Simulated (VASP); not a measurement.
Here is a VASP 6.6.1 calculation.

INCAR

```
SYSTEM = Sn5As3
  ALGO = Normal
  EDIFF = 1E-6
  ENCUT = 500
  GGA = PE
  GGA_COMPAT = .FALSE.
  ISIF = 2
  ISMEAR = 0
  LASPH = .TRUE.
  LCHARG = .TRUE.
  LELF = .TRUE.
  LREAL = .FALSE.
  LVHAR = .TRUE.
  LWAVE = .FALSE.
  NBANDS = 52
  NELM = 120
  PREC = Accurate
  SIGMA = 0.2
```

Contents of KPOINTS:

```
k-points
0
G
  3 3 4
  0 0 0
```

The input POSCAR:

```
Sn5As3
1.0
    7.8136306333      0.0000000029      0.0000000000
   -3.9068153192      6.7668026227      0.0000000000
    0.0000000000      0.0000000000      3.9161862996
Sn As
5 3
Direct
    0.2270752581      0.0000000000      0.0000000000
    0.0000000000      0.2270752581      0.0000000000
    0.7729247419      0.7729247419      0.0000000000
    0.3333333333      0.6666666667      0.0000000000
    0.6666666667      0.3333333333      0.0000000000
    0.6628174177      0.0000000000      0.5000000000
    0.0000000000      0.6628174177      0.5000000000
    0.3371825823      0.3371825823      0.5000000000
```

Potentials or basis: VASP PAW PBE potentials, release 64 (Sn_d, As).

Command:

```console
$ cat potpaw_PBE.64/Sn_d/POTCAR potpaw_PBE.64/As/POTCAR > POTCAR
$ mpirun -np 1 vasp_std > vasp.out
```

(1) Predict the largest force.

(2) Estimate the pressure.

## Answers

(1) 0.022 eV/Å.

(2) 0.0 GPa.

Caveat: the k points lie up to 0.40 Å⁻¹ apart, too coarse for converged energies and pressures of a metal.

Time and hardware: the PBE single point behind this (8 atoms in its input) needed 3.1 min (wall time) on one MPI rank of Intel Xeon (Emerald Rapids). The host was shared with other jobs, which can slow a run.
